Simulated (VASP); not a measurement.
# Fe (Fd-3m) in VASP: notebook, part 2 of 2

VASP 6.6.1. The steps go on from the part before.

## (6) Single point, revPBE, collinear spin, antiferromagnetic start (volume scaled by 0.92)

INCAR reads:

```
SYSTEM = Fe
PREC = Accurate
ENCUT = 600
EDIFF = 1E-6
ISMEAR = -1
SIGMA = 0.05
LREAL = .FALSE.
LASPH = .TRUE.
NELM = 200
ALGO = Normal
ISIF = 2
LWAVE = .FALSE.
LCHARG = .FALSE.
ISPIN = 2
MAGMOM = 2.5 -2.5
LORBIT = 11
LMAXMIX = 4
GGA = RE
NBANDS = 27
GGA_COMPAT = .FALSE.
```

KPOINTS reads:

```
regular mesh
0
G
  13 13 13
  0 0 0
```

POSCAR reads:

```
Fe
1.0
    0.0000000000      2.3842972798      2.3842972798
    2.3842972798      0.0000000000      2.3842972798
    2.3842972798      2.3842972798      0.0000000000
Fe
2
Direct
    0.1250000000      0.1250000000      0.1250000000
    0.8750000000      0.8750000000      0.8750000000
```

Potentials or basis: VASP PAW PBE potentials, release 64 (Fe_sv).

The run is started by

```console
$ cat potpaw_PBE.64/Fe_sv/POTCAR > POTCAR
$ mpirun -np 1 vasp_std > vasp.out
```

OUTCAR:

```text
SYSTEM = Fe
   PREC = Accurate
   ENCUT = 600
   EDIFF = 1E-6
   ISMEAR = -1
   LREAL = .FALSE.
   LASPH = .TRUE.
   NELM = 200
   ISIF = 2
   ISPIN = 2
   LORBIT = 11
   GGA = RE

 ion  position               nearest neighbor table
   1  0.125  0.125  0.125-   2 2.06   2 2.06   2 2.06   2 2.06
   2  0.875  0.875  0.875-   1 2.06   1 2.06   1 2.06   1 2.06

  LATTYP: Found a face centered cubic cell.
 ALAT       =     4.7685945596

  Lattice vectors:

 A1 = (   0.0000000000,   2.3842972798,   2.3842972798)
 A2 = (   2.3842972798,   0.0000000000,   2.3842972798)
 A3 = (   2.3842972798,   2.3842972798,   0.0000000000)

Analysis of symmetry for initial positions (statically):
=====================================================================
 Subroutine PRICEL returns:
 Original cell was already a primitive cell.

 Routine SETGRP: Setting up the symmetry group for a
 face centered cubic supercell.

 Subroutine GETGRP returns: Found 48 space group operations
 (whereof 12 operations were pure point group operations)
 out of a pool of 48 trial point group operations.

The static configuration has the point symmetry D_3d.
 The point group associated with its full space group is O_h .

Analysis of symmetry for dynamics (positions and initial velocities):
=====================================================================
 Subroutine PRICEL returns:
 Original cell was already a primitive cell.

 Routine SETGRP: Setting up the symmetry group for a
 face centered cubic supercell.

 Subroutine GETGRP returns: Found 48 space group operations
 (whereof 12 operations were pure point group operations)
 out of a pool of 48 trial point group operations.

The dynamic configuration has the point symmetry D_3d.
 The point group associated with its full space group is O_h .

Analysis of structural, dynamic, and magnetic symmetry:
=====================================================================
 Subroutine PRICEL returns:
 Original cell was already a primitive cell.

 Routine SETGRP: Setting up the symmetry group for a
 face centered cubic supercell.

 Subroutine GETGRP returns: Found 48 space group operations
 (whereof 12 operations were pure point group operations)
 out of a pool of 48 trial point group operations.

The overall configuration has the point symmetry D_3d.
 The point group associated with its full space group is O_h .

 Subroutine INISYM returns: Found 48 space group operations
 (whereof 12 operations are pure point group operations),
 and found     1 'primitive' translations

----------------------------------------------------------------------------------------

                                     Primitive cell

  volume of cell :      27.1089

  direct lattice vectors                    reciprocal lattice vectors
     0.000000000  2.384297280  2.384297280    -0.209705394  0.209705394  0.209705394
     2.384297280  0.000000000  2.384297280     0.209705394 -0.209705394  0.209705394
     2.384297280  2.384297280  0.000000000     0.209705394  0.209705394 -0.209705394

  length of vectors
     3.371905550  3.371905550  3.371905550     0.363220397  0.363220397  0.363220397

  position of ions in fractional coordinates (direct lattice)
     0.125000000  0.125000000  0.125000000
     0.875000000  0.875000000  0.875000000

  ion indices of the primitive-cell ions
   primitive index   ion index
                 1           1
[... 62 lines left out ...]
   NGXF,Y,Z  is equivalent  to a cutoff of  27.61, 27.61, 27.61 a.u.
 SYSTEM =  Fe
   PREC   = accura    normal or accurate (medium, high low for compatibility)
   ISTART =      0    job   : 0-new  1-cont  2-samecut
   ICHARG =      2    charge: 1-file 2-atom 10-const
   ISPIN  =      2    spin polarized calculation?
   LNONCOLLINEAR =      F non collinear calculations
   LSORBIT =      F    spin-orbit coupling
   LASPH  =      T    aspherical Exc in radial PAW
   ENCUT  =  600.0 eV  44.10 Ry    6.64 a.u.   6.73  6.73  6.73*2*pi/ulx,y,z
   NELM   =    200;   NELMIN=  2; NELMDL= -5     # of ELM steps
   EDIFF  = 0.1E-05   stopping-criterion for ELM
   LREAL  =      F    real-space projection
   EDIFFG = 0.1E-04   stopping-criterion for IOM
   NSW    =      0    number of steps for IOM
   IBRION =     -1    ionic relax: 0-MD 1-quasi-New 2-CG
   NFREE  =      0    steps in history (QN), initial steepest desc. (CG)
   ISIF   =      2    stress and relaxation
   ISYM   =      2    0-nonsym 1-usesym 2-fastsym
   POTIM  = 0.5000    time-step for ionic-motion
   TEBEG  =    0.0;   TEEND  =   0.0 temperature during run
   PSTRESS=    0.0 pullay stress
   NELECT =      32.0000    total number of electrons
   NUPDOWN=      -1.0000    fix difference up-down
   EMIN   =  10.00;   EMAX   =-10.00  energy-range for DOS
   EFERMI =   0.00;   METHOD = LEGACY
   ISMEAR =    -1;   SIGMA  =   0.05  broadening in eV -4-tet -1-fermi 0-gaus
   EFERMI_NEDOS =   21; number of points for ismear=-14 and -15
   IALGO  =     38    algorithm
   IMIX   =      4    mixing-type and parameters
     AMIX     =   0.40;   BMIX     =  1.00
     AMIX_MAG =   1.60;   BMIX_MAG =  1.00
  volume/ion in A,a.u.               =      13.55        91.47
  Fermi-wavevector in a.u.,A,eV,Ry     =   1.730166  3.269540 40.728688  2.993474
  Thomas-Fermi vector in A             =   2.804773
   LORBIT       =     11    0 simple, 1 ext, 2 COOP (PROOUT), +10 PAW based schemes
   GGA     = RE    functional components
   LHFCALC =     F    Hartree Fock is set to
   AEXX    =    0.0000 exact exchange contribution
   IVDW    =     0    specifies the selected vdW correction
   LEPSILON=     F    determine dielectric tensor
   LRPA    =     F    only Hartree local field effects (RPA)
 spin polarized calculation
  energy-cutoff  :      600.00
  volume of cell :       27.11
 maximum number of plane-waves:       926
   NGX = 13   NGY = 13   NGZ = 13

 number of electron      32.0000003 magnetization       0.0000000

 number of electron      32.0000003 magnetization      -0.0000000

 Free energy of the ion-electron system (eV)
  ---------------------------------------------------
  ext. energy  EPLUGINS =         0.00000000
  ---------------------------------------------------
  free energy    TOTEN  =       -13.21747082 eV

  energy without entropy =      -13.19889334  energy(sigma->0) =      -13.20818208

 E-fermi :   9.5143     XC(G=0): -12.2461

 val. band max:        9.4957187891   @ k =   0.3077   0.1538   0.0769
 cond. band min:       9.5203313293   @ k =   0.3846   0.0000   0.0000
 fundamental gap:      0.0246125402
 Fermi energy:         9.5143439862

 spin component 1

 k-point     1 :       0.0000    0.0000    0.0000
  band No.  band energies     occupation
      1     -77.8076      1.00000
      2     -77.3127      1.00000
      3     -43.9662      1.00000
      4     -43.9662      1.00000
      5     -43.9662      1.00000
      6     -43.2573      1.00000
[... 709 lines left out ...]
     26      28.4900      0.00000
     27      30.6361      0.00000

 [... further k-points ...]

 spin component 2

 k-point     1 :       0.0000    0.0000    0.0000
  band No.  band energies     occupation
      1     -77.8076      1.00000
      2     -77.3127      1.00000
      3     -43.9662      1.00000
      4     -43.9662      1.00000
      5     -43.9662      1.00000
      6     -43.2573      1.00000
[... 709 lines left out ...]
     26      28.4900      0.00000
     27      30.6361      0.00000

 [... further k-points ...]
[... 5 lines left out ...]
  --------------------------------------------------------------------------------------
  -------------------------------------------------------------------------------------
  Total        1.9786667      1.9786667      1.9786667     -0.0000000      0.0000000     -0.0000000
  in kB      116.9424028    116.9424028    116.9424028     -0.0000000      0.0000000     -0.0000000
  external PRESSURE =     116.9424028 kB  Pullay stress =       0.0000000 kB

 VOLUME and BASIS-vectors are now :
 -----------------------------------------------------------------------------
  energy-cutoff  :      600.00
  volume of cell :       27.11
      direct lattice vectors                 reciprocal lattice vectors
     0.000000000  2.384297280  2.384297280    -0.209705394  0.209705394  0.209705394
     2.384297280  0.000000000  2.384297280     0.209705394 -0.209705394  0.209705394
     2.384297280  2.384297280  0.000000000     0.209705394  0.209705394 -0.209705394

 POSITION                                       TOTAL-FORCE (eV/Angst)
 -----------------------------------------------------------------------------------
      0.59607      0.59607      0.59607         0.000000      0.000000      0.000000
      4.17252      4.17252      4.17252        -0.000000     -0.000000     -0.000000
 -----------------------------------------------------------------------------------
    total drift:                                0.000000      0.000000     -0.000000

  FREE ENERGIE OF THE ION-ELECTRON SYSTEM (eV)
  ---------------------------------------------------
  free  energy   TOTEN  =       -13.2174708192 eV

  energy  without entropy=      -13.1988933434  energy(sigma->0) =      -13.20818208

 total charge

# of ion       s       p       d       tot
------------------------------------------
    1        2.247   6.026   5.692  13.965
    2        2.247   6.026   5.692  13.965
--------------------------------------------------
tot          4.495  12.053  11.383  27.931

 magnetization (x)

# of ion       s       p       d       tot
------------------------------------------
    1       -0.000   0.000   0.000   0.000
    2        0.000  -0.000  -0.000  -0.000
--------------------------------------------------
tot          0.000   0.000   0.000   0.000
```

OSZICAR:

```text
N       E                     dE             d eps       ncg     rms          rms(c)
DAV:   1     0.730267495741E+03    0.73027E+03   -0.20710E+04  9083   0.208E+03
DAV:   2     0.379180979368E+02   -0.69235E+03   -0.66340E+03  9078   0.696E+02
DAV:   3    -0.119281346007E+02   -0.49846E+02   -0.48573E+02  9816   0.239E+02
DAV:   4    -0.135735945304E+02   -0.16455E+01   -0.16444E+01 10819   0.543E+01
DAV:   5    -0.136445430071E+02   -0.70948E-01   -0.70946E-01 10626   0.108E+01    0.175E+01
DAV:   6    -0.132122286491E+02    0.43231E+00   -0.67707E+00 10208   0.532E+01    0.941E+00
DAV:   7    -0.131063313828E+02    0.10590E+00   -0.12613E+00 10374   0.227E+01    0.333E+00
DAV:   8    -0.131813235641E+02   -0.74992E-01   -0.70849E-02 14497   0.565E+00    0.183E+00
DAV:   9    -0.132137385212E+02   -0.32415E-01   -0.54725E-02 17333   0.636E+00    0.699E-01
DAV:  10    -0.132172563090E+02   -0.35178E-02   -0.18899E-02 15563   0.247E+00    0.866E-02
DAV:  11    -0.132174763562E+02   -0.22005E-03   -0.25857E-03  9735   0.640E-01    0.392E-02
DAV:  12    -0.132174708215E+02    0.55347E-05   -0.42956E-05 11693   0.137E-01    0.238E-02
DAV:  13    -0.132174708192E+02    0.23210E-08   -0.60979E-06  9899   0.576E-02
   1 F= -.13217471E+02 E0= -.13208182E+02  d E =-.185775E-01  mag=     0.0000
```

stdout:

```text
POSCAR found type information on POSCAR Fe
 POSCAR found :  1 types and       2 ions
 scaLAPACK will be used
 -----------------------------------------------------------------------------
|                                                                             |
|                                                                             |
|     You enforced a specific xc type in the INCAR file but a different       |
|     I HOPE YOU KNOW WHAT YOU ARE DOING!                                     |
|                                                                             |
 -----------------------------------------------------------------------------

 LDA part: xc-table for (Slater+PW92), standard interpolation
 POSCAR, INCAR and KPOINTS ok, starting setup
 FFT: planning ... GRIDC
 FFT: planning ... GRID_SOFT
 FFT: planning ... GRID
 WAVECAR not read
 entering main loop
```

Run time: 2.4 min. Hardware: 1 thread of Intel Xeon Platinum 8375C at 2.90GHz (Ice Lake), shared host; peak memory 0.24 GiB.

Results:

| Property | Result |
| --- | --- |
| Free energy | -13.2175 eV |
| Pressure | 11.7 GPa |
| Band gap on the k mesh | zero (filled and empty bands overlap) |
| Net moment | 0.00 μB per cell |
| Valence electrons inside the program's atomic spheres | Fe 13.96 |

Caveat: the starting moments collapsed, and a magnetic state may lie lower; the PAW data sets were made with another functional, which shifts forces and pressure a little.

## (7) The runs side by side

```csv
task,cell,k mesh,cutoff (eV),gap on the mesh (eV),pressure (GPa)
single point,"a = 3.602 Å, angles 60.0°, 2 atoms",13 × 13 × 13,520,none,-13.3
single point,"a = 3.469 Å, angles 60.0°, 2 atoms",18 × 18 × 18,520,none,-1.3
single point,"a = 3.469 Å, angles 60.0°, 2 atoms",11 × 11 × 11,600,none,-1.4
relaxation of cell and atoms,"relaxed from a = 3.556 Å, angles 60.0°, 2 atoms",11 × 11 × 11,600,none,-0.1
```

Alike in all rows: level revPBE; potentials or basis VASP PAW PBE potentials, release 64 (Fe); no spin polarisation; smearing fermi-dirac 0.1 eV.

Caveats: the PAW data sets were made with another functional, which shifts forces and pressure a little; the run has no spin polarisation.

Absolute energies hang on the potentials; compare differences alone.
